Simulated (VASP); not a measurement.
# W (Im-3m) in VASP: further runs

Runs on W. Level: PBE. Tasks: density of states, electric field gradients.

All numbers are computed with VASP 6.6.1; they aren't measurements. Logs are shortened: lines on timing, memory, paths and dates and some standing lists are left out, and cuts for length are marked.

**1. The cell of the first run**

Symmetry: Im-3m, No. 229, cubic system. Conventional cell: a = 3.185 Å, b = 3.185 Å, c = 3.185 Å, α = 90.00°, β = 90.00°, γ = 90.00°. Within 3.6 Å of W (site symmetry m-3m) lie 14 W at 2.76 to 3.18 Å.

**2. Density of states, PBE**

POSCAR

```
W
1.0
   -1.5922712529      1.5922712529      1.5922712529
    1.5922712529     -1.5922712529      1.5922712529
    1.5922712529      1.5922712529     -1.5922712529
W
1
Direct
    0.0000000000      0.0000000000      0.0000000000
```

INCAR.step1

```
SYSTEM = W
ALGO = Normal
EDIFF = 1E-7
ENCUT = 520
GGA = PE
ISIF = 2
ISMEAR = -1
LASPH = .TRUE.
LCHARG = .TRUE.
LMAXMIX = 4
LREAL = .FALSE.
LWAVE = .FALSE.
NBANDS = 13
NELM = 100
PREC = Accurate
SIGMA = 0.08
```

KPOINTS.step1

```
k-points
0
G
  14 14 14
  0 0 0
```

INCAR.step2

```
SYSTEM = W
ALGO = Normal
EDIFF = 1E-7
ENCUT = 520
GGA = PE
ICHARG = 11
ISIF = 2
ISMEAR = -5
LASPH = .TRUE.
LCHARG = .FALSE.
LMAXMIX = 4
LORBIT = 11
LREAL = .FALSE.
LWAVE = .FALSE.
NBANDS = 13
NEDOS = 2001
NELM = 100
PREC = Accurate
SIGMA = 0.08
```

KPOINTS.step2

```
k-points
0
G
  21 21 21
  0 0 0
```

Potentials or basis: VASP PAW PBE potentials, release 64 (W_sv).

Launch:

```sh
$ cat potpaw_PBE.64/W_sv/POTCAR > POTCAR
$ cp INCAR.step1 INCAR
$ cp KPOINTS.step1 KPOINTS
$ mpirun -np 1 vasp_std > vasp.out
$ cp INCAR.step2 INCAR
$ cp KPOINTS.step2 KPOINTS
$ mpirun -np 1 vasp_std > vasp.out
```

OUTCAR:

```text
SYSTEM = W
   EDIFF = 1E-7
   ENCUT = 520
   GGA = PE
   ICHARG = 11
   ISIF = 2
   ISMEAR = -5
   LASPH = .TRUE.
   LORBIT = 11
   LREAL = .FALSE.
   NELM = 100
   PREC = Accurate

 ion  position               nearest neighbor table
   1  0.000  0.000  0.000-

  LATTYP: Found a body centered cubic cell.
 ALAT       =     3.1845425058

  Lattice vectors:

 A1 = (  -1.5922712529,   1.5922712529,   1.5922712529)
 A2 = (   1.5922712529,  -1.5922712529,   1.5922712529)
 A3 = (   1.5922712529,   1.5922712529,  -1.5922712529)

Analysis of symmetry for initial positions (statically):
=====================================================================
 Subroutine PRICEL returns:
 Original cell was already a primitive cell.

 Routine SETGRP: Setting up the symmetry group for a
 body centered cubic supercell.

 Subroutine GETGRP returns: Found 48 space group operations
 (whereof 48 operations were pure point group operations)
 out of a pool of 48 trial point group operations.

The static configuration has the point symmetry O_h .

Analysis of symmetry for dynamics (positions and initial velocities):
=====================================================================
 Subroutine PRICEL returns:
 Original cell was already a primitive cell.

 Routine SETGRP: Setting up the symmetry group for a
 body centered cubic supercell.

 Subroutine GETGRP returns: Found 48 space group operations
 (whereof 48 operations were pure point group operations)
 out of a pool of 48 trial point group operations.

The dynamic configuration has the point symmetry O_h .

 Subroutine INISYM returns: Found 48 space group operations
 (whereof 48 operations are pure point group operations),
 and found     1 'primitive' translations

----------------------------------------------------------------------------------------

                                     Primitive cell

  volume of cell :      16.1477

  direct lattice vectors                    reciprocal lattice vectors
    -1.592271253  1.592271253  1.592271253     0.000000000  0.314016848  0.314016848
     1.592271253 -1.592271253  1.592271253     0.314016848  0.000000000  0.314016848
     1.592271253  1.592271253 -1.592271253     0.314016848  0.314016848  0.000000000

  length of vectors
     2.757894709  2.757894709  2.757894709     0.444086885  0.444086885  0.444086885

  position of ions in fractional coordinates (direct lattice)
     0.000000000  0.000000000  0.000000000

  ion indices of the primitive-cell ions
   primitive index   ion index
                 1           1

----------------------------------------------------------------------------------------

 KPOINTS: k-points

Automatic generation of k-mesh.
 Grid dimensions read from file:
 generate k-points for:   21   21   21

 Generating k-lattice:

  Cartesian coordinates                     Fractional coordinates (reciprocal lattice)
     0.000000000  0.014953183  0.014953183     0.047619048  0.000000000  0.000000000
     0.014953183  0.000000000  0.014953183     0.000000000  0.047619048  0.000000000
     0.014953183  0.014953183  0.000000000     0.000000000  0.000000000  0.047619048

  Length of vectors
     0.021146995  0.021146995  0.021146995

  Shift w.r.t. Gamma in fractional coordinates (k-lattice)
     0.000000000  0.000000000  0.000000000

 TETIRR: Found  10986 inequivalent tetrahedra from    55566

 Subroutine IBZKPT returns following result:
 ===========================================

 Found    286 irreducible k-points:

 Following reciprocal coordinates:
            Coordinates               Weight
  0.000000  0.000000  0.000000      1.000000
  0.047619  0.000000  0.000000     12.000000
  0.095238  0.000000  0.000000     12.000000
  0.142857  0.000000  0.000000     12.000000
  0.190476  0.000000  0.000000     12.000000
  0.238095  0.000000  0.000000     12.000000
[... 16 lines left out ...]
  0.142857  0.095238  0.000000     48.000000
  0.190476  0.095238  0.000000     48.000000
 [... further k-points ...]
   k-points           NKPTS =    286   k-points in BZ     NKDIM =    286   number of bands    NBANDS=     13
   number of dos      NEDOS =   2001   number of ions     NIONS =      1
   total plane-waves  NPLWV =  13824
   dimension x,y,z NGX =    24 NGY =   24 NGZ =   24
   dimension x,y,z NGXF=    48 NGYF=   48 NGZF=   48
   ions per type =               1
   NGX,Y,Z   is equivalent  to a cutoff of  14.47, 14.47, 14.47 a.u.
   NGXF,Y,Z  is equivalent  to a cutoff of  28.93, 28.93, 28.93 a.u.
 SYSTEM =  W
   PREC   = accura    normal or accurate (medium, high low for compatibility)
   ISTART =      0    job   : 0-new  1-cont  2-samecut
   ICHARG =     11    charge: 1-file 2-atom 10-const
   ISPIN  =      1    spin polarized calculation?
   LNONCOLLINEAR =      F non collinear calculations
   LSORBIT =      F    spin-orbit coupling
   LASPH  =      T    aspherical Exc in radial PAW
   ENCUT  =  520.0 eV  38.22 Ry    6.18 a.u.   5.13  5.13  5.13*2*pi/ulx,y,z
   NELM   =    100;   NELMIN=  2; NELMDL=  0     # of ELM steps
   EDIFF  = 0.1E-06   stopping-criterion for ELM
   LREAL  =      F    real-space projection
   EDIFFG = 0.1E-05   stopping-criterion for IOM
   NSW    =      0    number of steps for IOM
   IBRION =     -1    ionic relax: 0-MD 1-quasi-New 2-CG
   NFREE  =      0    steps in history (QN), initial steepest desc. (CG)
   ISIF   =      2    stress and relaxation
   ISYM   =      2    0-nonsym 1-usesym 2-fastsym
   POTIM  = 0.5000    time-step for ionic-motion
   TEBEG  =    0.0;   TEEND  =   0.0 temperature during run
   PSTRESS=    0.0 pullay stress
   NELECT =      14.0000    total number of electrons
   NUPDOWN=      -1.0000    fix difference up-down
   EMIN   =  10.00;   EMAX   =-10.00  energy-range for DOS
   EFERMI =   0.00;   METHOD = LEGACY
   ISMEAR =    -5;   SIGMA  =   0.08  broadening in eV -4-tet -1-fermi 0-gaus
   EFERMI_NEDOS =   21; number of points for ismear=-14 and -15
   IALGO  =     38    algorithm
   IMIX   =      4    mixing-type and parameters
     AMIX     =   0.40;   BMIX     =  1.00
     AMIX_MAG =   1.60;   BMIX_MAG =  1.00
  volume/ion in A,a.u.               =      16.15       108.97
  Fermi-wavevector in a.u.,A,eV,Ry     =   1.561039  2.949936 33.155264  2.436843
  Thomas-Fermi vector in A             =   2.664163
   LORBIT       =     11    0 simple, 1 ext, 2 COOP (PROOUT), +10 PAW based schemes
   GGA     = PE    functional components
   LHFCALC =     F    Hartree Fock is set to
   AEXX    =    0.0000 exact exchange contribution
   IVDW    =     0    specifies the selected vdW correction
   LEPSILON=     F    determine dielectric tensor
   LRPA    =     F    only Hartree local field effects (RPA)
 non-spin polarized calculation
 Fermi weights with tetrahedron method with Bloechl corrections
  energy-cutoff  :      520.00
  volume of cell :       16.15
 maximum number of plane-waves:       449
 NGX is ok and might be reduce to    24

 number of electron      14.0000002 magnetization

 Free energy of the ion-electron system (eV)
  ---------------------------------------------------
  ext. energy  EPLUGINS =         0.00000000
  ---------------------------------------------------
  free energy    TOTEN  =       -12.95440639 eV

  energy without entropy =      -12.95440639  energy(sigma->0) =      -12.95440639

 E-fermi :  11.2083     XC(G=0): -13.5376

 val. band max:       11.3087341947   @ k =  -0.4762   0.4762   0.2857
 cond. band min:      11.0755500541   @ k =  -0.1429   0.1429   0.1429
 fundamental gap:     -0.2331841406
 Fermi energy:        11.2082835749

 k-point     1 :       0.0000    0.0000    0.0000
  band No.  band energies     occupation
      1     -63.0390      2.00000
      2     -26.6268      2.00000
      3     -26.6268      2.00000
      4     -26.6268      2.00000
      5       1.6433      2.00000
      6       9.9748      2.00000
      7       9.9748      2.00000
      8       9.9748      2.00000
      9      13.3918      0.00000
     10      13.3918      0.00000
     11      25.6531      0.00000
     12      25.6531      0.00000
     13      25.6531      0.00000

 k-point     2 :       0.0476    0.0000    0.0000
  band No.  band energies     occupation
      1     -63.0363      2.00000
      2     -26.6559      2.00000
      3     -26.6359      2.00000
      4     -26.6269      2.00000
      5       1.7513      2.00000
      6       9.9090      2.00000
      7       9.9608      2.00000
      8      10.0783      2.00000
      9      13.2844      0.00000
     10      13.3924      0.00000
     11      25.7459      0.00000
     12      25.8368      0.00000
     13      25.9182      0.00000

 k-point     3 :       0.0952    0.0000    0.0000
  band No.  band energies     occupation
      1     -63.0284      2.00000
      2     -26.7398      2.00000
      3     -26.6623      2.00000
      4     -26.6273      2.00000
      5       2.0666      2.00000
      6       9.7232      2.00000
      7       9.9040      2.00000
      8      10.3866      2.00366
      9      13.0312      0.00000
     10      13.3978      0.00000
     11      25.9916      0.00000
     12      26.3755      0.00000
     13      26.6252      0.00000

 k-point     4 :       0.1429    0.0000    0.0000
  band No.  band energies     occupation
      1     -63.0159      2.00000
      2     -26.8695      2.00000
      3     -26.7034      2.00000
      4     -26.6279      2.00000
      5       2.5625      2.00000
      6       9.4476      2.00000
      7       9.7723      2.00000
      8      10.8919      1.94260
      9      12.7870      0.00000
     10      13.4183      0.00000
     11      26.2734      0.00000
     12      27.2361      0.00000
     13      27.5124      0.00000

 k-point     5 :       0.1905    0.0000    0.0000
  band No.  band energies     occupation
      1     -63.0000      2.00000
      2     -27.0316      2.00000
      3     -26.7553      2.00000
      4     -26.6287      2.00000
      5       3.1889      2.00000
      6       9.1204      2.00000
      7       9.5678      2.00000
      8      11.5813     -0.01864
      9      12.6812      0.00000
     10      13.4658      0.00000
     11      26.3556      0.00000
     12      28.0751      0.00000
     13      28.3748      0.00000
[... 257 lines left out ...]
 k-point    22 :       0.0952    0.0952    0.0000
  band No.  band energies     occupation
      1     -63.0089      2.00000
      2     -26.9408      2.00000
      3     -26.7017      2.00000
      4     -26.6544      2.00000
      5       2.8503      2.00000
      6       9.4056      2.00000
      7       9.5282      2.00000
      8      11.2626      0.66492
      9      12.5738      0.00000
     10      13.5484      0.00000
     11      26.5854      0.00000
     12      27.4486      0.00000
     13      27.8906      0.00000

 k-point    23 :       0.1429    0.0952    0.0000
  band No.  band energies     occupation
      1     -62.9937      2.00000
      2     -27.0874      2.00000
      3     -26.7509      2.00000
      4     -26.6628      2.00000
      5       3.4640      2.00000
      6       9.1148      2.00000
      7       9.2906      2.00000
      8      11.9863     -0.02875
      9      12.4363      0.00000
     10      13.6759      0.00000
     11      26.8397      0.00000
     12      27.6764      0.00000
     13      28.5745      0.00000

 k-point    24 :       0.1905    0.0952    0.0000
  band No.  band energies     occupation
      1     -62.9766      2.00000
      2     -27.2468      2.00000
      3     -26.8138      2.00000
      4     -26.6668      2.00000
      5       4.1356      2.00000
      6       8.7831      2.00000
      7       9.0982      2.00000
      8      12.4446      0.00000
      9      12.8867      0.00000
     10      13.8090      0.00000
     11      26.3150      0.00000
     12      27.5714      0.00000
     13      29.2956      0.00000

 [... further k-points ...]

------------------------ aborting loop because EDIFF is reached ----------------------------------------

  FORCE on cell =-STRESS in cart. coord.  units (eV):
  Direction    XX          YY          ZZ          XY          YZ          ZX
  --------------------------------------------------------------------------------------
  -------------------------------------------------------------------------------------
  Total        0.0479725      0.0479725      0.0479725      0.0000000      0.0000000     -0.0000000
  in kB        4.7598328      4.7598328      4.7598328      0.0000000      0.0000000     -0.0000000
  external PRESSURE =       4.7598328 kB  Pullay stress =       0.0000000 kB

 VOLUME and BASIS-vectors are now :
 -----------------------------------------------------------------------------
  energy-cutoff  :      520.00
  volume of cell :       16.15
      direct lattice vectors                 reciprocal lattice vectors
    -1.592271253  1.592271253  1.592271253     0.000000000  0.314016848  0.314016848
     1.592271253 -1.592271253  1.592271253     0.314016848  0.000000000  0.314016848
     1.592271253  1.592271253 -1.592271253     0.314016848  0.314016848  0.000000000

 POSITION                                       TOTAL-FORCE (eV/Angst)
 -----------------------------------------------------------------------------------
      0.00000      0.00000      0.00000        -0.000000      0.000000     -0.000000
 -----------------------------------------------------------------------------------
    total drift:                                0.000000      0.000000     -0.000000

  FREE ENERGIE OF THE ION-ELECTRON SYSTEM (eV)
  ---------------------------------------------------
  free  energy   TOTEN  =       -12.9544063892 eV

  energy  without entropy=      -12.9544063892  energy(sigma->0) =      -12.95440639

 total charge

# of ion       s       p       d       tot
------------------------------------------
    1        2.397   6.336   3.320  12.053
```

Wall time 23 s (1 thread of Intel Xeon 6975P-C (Granite Rapids), shared host); peak memory 0.19 GiB.

What came out:

- Valence electrons inside the program's atomic spheres: W 12.05

Levels at points of the mesh, in eV from the Fermi level:
| k point | band 4 | band 5 | band 6 | band 7 | band 8 | band 9 | band 10 | band 11 |
| --- | --- | --- | --- | --- | --- | --- | --- | --- |
| (0.00, 0.00, 0.00) | -37.84 | -9.56 | -1.23 | -1.23 | -1.23 | 2.18 | 2.18 | 14.44 |

Caveat: spin-orbit coupling is left out, which moves the levels of the heavy elements; tetrahedron occupations give inexact forces and stress in metals.

[end of part 1 of 2]
